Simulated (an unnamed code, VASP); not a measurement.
## MgNi3Te4: VASP beside the unnamed code

```
Mg Ni Te
1.0
     4.10527   -0.00277   -0.00200
    -2.05512    3.55438    0.00189
    -0.00600    0.00319   11.21570
Mg Ni Te
1 3 4
Cartesian
  -0.0009 0.0014 -0.0003
  -0.0007 -0.0017 5.6075
  -0.0014 0.0007 2.9366
  -0.0065 0.0045 8.2785
  -0.0032 2.3701 1.7425
  -0.0041 2.3696 6.8708
  2.0500 1.1835 4.3453
  2.0461 1.1863 9.4738
```

Change from the starting cell: cell x1, atoms moved at random (sigma 0.15 Å) and cell strained at random (1.5 %), then relaxed without symmetry.

Alike in both runs: functional PBE; k mesh 6 × 6 × 2; occupations gaussian, width 0.2 eV; no spin polarisation.

The unnamed code relaxed the structure, and its values are those at the end. VASP's run is a single point on that final structure, the one shown.

|  | VASP | unnamed code |
| --- | --- | --- |
| version | VASP 6.6.1 | unnamed code |
| potentials or method | VASP PAW PBE potentials, release 64 (Mg, Ni, Te) | scalar-relativistic, plane waves, PAW |
| plane-wave cutoff (eV) | 600 | 420 |
| valence electrons in the cell | 56 | 128 |

```csv
,VASP,unnamed code,unnamed code less VASP
gap on the k mesh at the Fermi level (eV),none,none,-
pressure (GPa),0.0,0.1,+0.07
rms of the force components (eV/Å),0.003,0.005,+0.0017
```

A gap of «none» marks a metal or a gap that the smearing closes. The functional is the same, so the differences come from potentials, cutoffs and numerics. VASP's potentials hold 56 valence electrons a cell and the unnamed code's 128, so a difference there can come from the potentials and not from the codes.

Neither program's run includes spin-orbit coupling.

Run times:

- unnamed code: 98 s of wall time on 4 threads of an Arm Neoverse V2, started by `dft run input.yaml --threads 4 --pin off --max-ram 8192MiB --backend cpu --events-out ev --progress --plain --runs-dir out`.

Each time is that of a single run on a shared host, so it is rough. The unnamed code's time covers its whole relaxation, of 6 steps. The unnamed code was a development build. These times show the scale of the cost.
